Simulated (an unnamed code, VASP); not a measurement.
**TaB2Au: VASP beside the unnamed code**

The input POSCAR:

```
TaB2Au
1.0
    6.4891790000      0.0000000000      0.0000000000
    0.0000000000      3.3342840000      0.0000000000
    0.0000000000      0.0000000000      8.7772020000
Au Ta B
4 4 8
Direct
    0.0080000000      0.2500000000      0.6180000000
    0.4920000000      0.7500000000      0.1180000000
    0.5080000000      0.2500000000      0.8820000000
    0.9920000000      0.7500000000      0.3820000000
    0.1350000000      0.2500000000      0.1300000000
    0.3650000000      0.7500000000      0.6300000000
    0.6350000000      0.2500000000      0.3700000000
    0.8650000000      0.7500000000      0.8700000000
    0.1750000000      0.2500000000      0.8400000000
    0.3250000000      0.7500000000      0.3400000000
    0.6750000000      0.2500000000      0.6600000000
    0.8250000000      0.7500000000      0.1600000000
    0.2420000000      0.2500000000      0.4040000000
    0.2580000000      0.7500000000      0.9040000000
    0.7420000000      0.2500000000      0.0960000000
    0.7580000000      0.7500000000      0.5960000000
```

Contents of INCAR.step1:

```
SYSTEM = TaB2Au
PREC = Accurate
ENCUT = 550
ISMEAR = 1
SIGMA = 0.2393
LREAL = .FALSE.
LASPH = .TRUE.
NELM = 120
NBANDS = 70
GGA = PE
ALGO = Normal
EDIFF = 1E-5
LWAVE = .TRUE.
LCHARG = .FALSE.
GGA_COMPAT = .FALSE.
```

The input INCAR.step2:

```
SYSTEM = TaB2Au
PREC = Accurate
ENCUT = 550
EDIFF = 1E-6
ISMEAR = 1
SIGMA = 0.2393
LREAL = .FALSE.
LASPH = .TRUE.
NELM = 120
ALGO = Normal
ISIF = 2
LWAVE = .FALSE.
LCHARG = .FALSE.
METAGGA = R2SCAN
LMIXTAU = .TRUE.
NBANDS = 70
ISTART = 1
GGA_COMPAT = .FALSE.
```

KPOINTS

```
regular mesh
0
G
  4 8 3
  0 0 0
```

Input for the unnamed code:

```yaml
crystal:
  lattice:
    - [6.489179, 0.0, 0.0]
    - [0.0, 3.334284, 0.0]
    - [0.0, 0.0, 8.777202]
  atoms:
    - { symbol: Au, position: [0.008, 0.25, 0.618] }
    - { symbol: Au, position: [0.492, 0.75, 0.118] }
    - { symbol: Au, position: [0.508, 0.25, 0.882] }
    - { symbol: Au, position: [0.992, 0.75, 0.382] }
    - { symbol: Ta, position: [0.135, 0.25, 0.13] }
    - { symbol: Ta, position: [0.365, 0.75, 0.63] }
    - { symbol: Ta, position: [0.635, 0.25, 0.37] }
    - { symbol: Ta, position: [0.865, 0.75, 0.87] }
    - { symbol: B, position: [0.175, 0.25, 0.84] }
    - { symbol: B, position: [0.325, 0.75, 0.34] }
    - { symbol: B, position: [0.675, 0.25, 0.66] }
    - { symbol: B, position: [0.825, 0.75, 0.16] }
    - { symbol: B, position: [0.242, 0.25, 0.404] }
    - { symbol: B, position: [0.258, 0.75, 0.904] }
    - { symbol: B, position: [0.742, 0.25, 0.096] }
    - { symbol: B, position: [0.758, 0.75, 0.596] }
  symmetry: { tolerance: 0.0003 }
kpoints:
  mp_grid: { grid: [4, 8, 3], shift: [0, 0, 0] }
magnetization:
  spin_polarized: false
scf:
  occupations: { method: cold, width: 0.2393 }
  lower_state_search: "off"
  max_iter: 200
hamiltonian:
  pseudopotentials: { kind: paw }
  xc: r2scan
basis:
  ecutwfc: 500
  fft_grid_basis: typed
output:
  forces: true
  stress: true
  eigenvalues: true
  bader: true
  populations: true
  elf: true
  write_potential: true
  volumetric_format: npy
  dos:
    e_range: [-12, 8]
    de: 0.05
    projected: { site_lists: { Au: [Au], B: [B], Ta: [Ta] } }
checkpoint:
  read: saved_state
```

Alike in both runs: task single point; functional r2SCAN; k mesh 4 × 8 × 3; no spin polarisation.

```csv
,VASP,unnamed code
version,VASP 6.6.1,unnamed code
potentials or method,"VASP PAW PBE potentials, release 64 (Au, Ta_pv, B)",PAW plane waves
plane-wave cutoff (eV),550,500
occupations,"methfessel-paxton of order 1, width 0.2393 eV","cold, width 0.2393 eV"
valence electrons in the cell,112,152
```

The unnamed code gave:

- pressure (GPa): -6.6
- traceless stress, the component that is largest in VASP (GPa): 8.18
- rms of the force components (eV/Å): 1.155

Task: What did VASP give for the same quantities?

Result: Pressure (GPa): -6.1; traceless stress, the component that is largest in VASP (GPa): 8.12; rms of the force components (eV/Å): 1.162.

VASP's potentials were made for PBE, not for r2SCAN. Atom by atom the forces differ by 0.011 eV/Å (rms over components). VASP's potentials hold 112 valence electrons a cell and the unnamed code's 152, so a difference there can come from the potentials and not from the codes.

Spin-orbit coupling is off throughout.
